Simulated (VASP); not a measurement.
Crystal: AlRu.

```
Al Ru
1.0
     2.91729    0.00000    0.00000
     0.00000    2.91729    0.00000
     0.00000    0.00000    2.91729
Al Ru
1 1
Direct
  0.00000 0.00000 0.00000
  0.50000 0.50000 0.50000
```

Base run:

| Item | Value |
| --- | --- |
| Program | VASP 6.6.1 |
| Functional | RPBE |
| Potentials or basis | VASP PAW PBE potentials, release 64 (Al, Ru_pv) |
| Cutoff | 500 eV |
| k mesh | 14 × 14 × 14 |
| Occupations | gaussian, width 0.1 eV |
| Spin | no spin polarisation |

Its results: band gap on the k mesh zero (an odd number of electrons rules out a gap without spin polarisation); pressure 25.5 GPa.

Q: The run is repeated on the same cell with these changes: functional from RPBE to PBE. What comes out?

A: Band gap on the k mesh zero (an odd number of electrons rules out a gap without spin polarisation); pressure 21.7 GPa.

PBE binds more tightly than RPBE, so the same cell stands under less pressure.

Caveats: the cell stands under pressure; the PAW data sets were made with another functional, which shifts forces and pressure a little (at least some runs).

Timing: the RPBE single point behind this (2 atoms in its input) took 19 s of wall time on one MPI rank of Intel Xeon Platinum 8259CL (Skylake/Cascade Lake). The command was `mpirun -np 1 vasp_std > vasp.out`. The host was shared with other jobs.
